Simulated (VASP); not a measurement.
Write the native input for VASP 6.6.1 that does the following.

* Task: single point
* Functional: PBE
* Potentials or basis: VASP PAW PBE potentials, release 64 (Ge_d, I)
* Cutoff: 500 eV
* k mesh: 5 × 5 × 5
* Occupations: gaussian, width 0.2 eV
* Spin: no spin polarisation
* Dipole correction: no
* Further INCAR settings: ALGO = Normal; EDIFF = 1e-06; NBANDS = 32

The structure of Ge3I lies in POSCAR:

```
Ge3I
1.0
   -2.9200909367      2.9200909367      2.9200909367
    2.9200909367     -2.9200909367      2.9200909367
    2.9200909367      2.9200909367     -2.9200909367
Ge I
3 1
Direct
    0.0000000000      0.5000000000      0.5000000000
    0.5000000000      0.0000000000      0.5000000000
    0.5000000000      0.5000000000      0.0000000000
    0.0000000000      0.0000000000      0.0000000000
```

The cell was generated, and may not be a known phase.

The input as run:

INCAR

```
SYSTEM = Ge3I
PREC = Accurate ; ENCUT = 500
EDIFF = 1E-6 ; ISMEAR = 0
SIGMA = 0.2 ; LREAL = .False.
LASPH = .True. ; NELM = 120
ALGO = Normal ; ISIF = 2
LWAVE = .False. ; LCHARG = .False.
GGA = PE ; NBANDS = 32
GGA_COMPAT = .False.
```

KPOINTS

```
Automatic mesh
0
Gamma
  5 5 5
  0 0 0
```

Potentials or basis: VASP PAW PBE potentials, release 64 (Ge_d, I).

The run is started by

```console
$ cat potpaw_PBE.64/Ge_d/POTCAR potpaw_PBE.64/I/POTCAR > POTCAR
$ mpirun -np 1 vasp_std > vasp.out
```

It gave:

```
Pressure               : 0.0 GPa
Band gap on the k mesh : zero (an odd number of electrons rules out a gap without spin polarisation)
```

Caveat: spin-orbit coupling is left out, which moves the levels of the heavy elements; an odd number of electrons without spin polarisation forces a metal; a magnetic or distorted state may lie lower.

Run time: 40 s on 1 thread of Intel Xeon 8481C, with other jobs on the host, peak memory 0.25 GiB.
